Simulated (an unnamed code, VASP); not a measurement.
# One calculation of NbAl3N4, two programs

File INCAR:

```
ALGO = Normal ; EDIFF = 1E-6
EDIFFG = -0.04 ; ENCUT = 600
GGA = PE ; IBRION = 2
ISIF = 3 ; ISMEAR = 0
LASPH = T ; LCHARG = F
LREAL = F ; LWAVE = F
NELM = 100 ; NSW = 90
PREC = Accurate ; SIGMA = 0.1
```

The input KPOINTS:

```
k-points
0
Gamma
  4 4 4
```

POSCAR

```
NbAl3N4
1.0
    4.8707311500      0.0000000000      0.0000000000
    0.0000000000      4.8707311500      0.0000000000
    0.0000000000      0.0000000000      4.8707311500
Al Nb N
3 1 4
Direct
    0.0000000000      0.5000000000      0.5000000000
    0.5000000000      0.0000000000      0.5000000000
    0.5000000000      0.5000000000      0.0000000000
    0.0000000000      0.0000000000      0.0000000000
    0.5000000000      0.0000000000      0.0000000000
    0.0000000000      0.5000000000      0.0000000000
    0.0000000000      0.0000000000      0.5000000000
    0.5000000000      0.5000000000      0.5000000000
```

Input for the unnamed code:

```yaml
crystal:
  lattice:
    - [4.87073115, 0.0, 0.0]
    - [0.0, 4.87073115, 0.0]
    - [0.0, 0.0, 4.87073115]
  atoms:
    - { symbol: Al, position: [0.0, 0.5, 0.5] }
    - { symbol: Al, position: [0.5, 0.0, 0.5] }
    - { symbol: Al, position: [0.5, 0.5, 0.0] }
    - { symbol: Nb, position: [0.0, 0.0, 0.0] }
    - { symbol: "N", position: [0.5, 0.0, 0.0] }
    - { symbol: "N", position: [0.0, 0.5, 0.0] }
    - { symbol: "N", position: [0.0, 0.0, 0.5] }
    - { symbol: "N", position: [0.5, 0.5, 0.5] }
basis:
  ecutwfc: 420
kpoints:
  mp_grid: { grid: [4, 4, 4] }
hamiltonian:
  xc: pbe
scf:
  occupations: { method: gaussian, width: 0.1 }
  lower_state_search: "off"
output:
  forces: true
  stress: true
  eigenvalues: true
relax:
  adjacent_minimum: "off"
  f_tol: 0.04
  max_steps: 70
  cell: { stress_tol: 0.4 }
```

Alike in both runs: task relaxation of cell and atoms; functional PBE; k mesh 4 × 4 × 4; occupations gaussian, width 0.1 eV; no spin polarisation.

|  | VASP | unnamed code |
| --- | --- | --- |
| version | VASP 6.6.1 | unnamed code |
| potentials or method | VASP PAW PBE potentials, release 64 (Al, Nb_sv, N), cutoff 600 eV | scalar-relativistic, plane waves, PAW |
| valence electrons in the cell | 42 | 42 |

|  | VASP | unnamed code | unnamed code less VASP |
| --- | --- | --- | --- |
| gap on the k mesh at the Fermi level, each at its own relaxed structure (eV) | none | none | - |
| relaxed volume (Å³/atom) | 9.33 | 9.36 | +0.037 |
| relaxed cell length with the largest relative difference (Å) | 4.210 | 4.215 | +0.0055 |

A gap of «none» marks a metal or a gap that the smearing closes.

Noted on VASP's run: the volume moved by over 15 %.

Time and hardware:

- unnamed code: 21 s of wall time on 1 thread of an Arm Neoverse V2, started by `dft run input.yaml --threads 1 --pin off --max-ram 2048MiB --backend cpu --events-out ev --progress --plain --runs-dir out`.

Each time is that of a single run on a host shared with other jobs, which can slow it. The unnamed code's time covers its whole relaxation, of 9 steps. The unnamed code was a development build. These times show the scale of the cost.
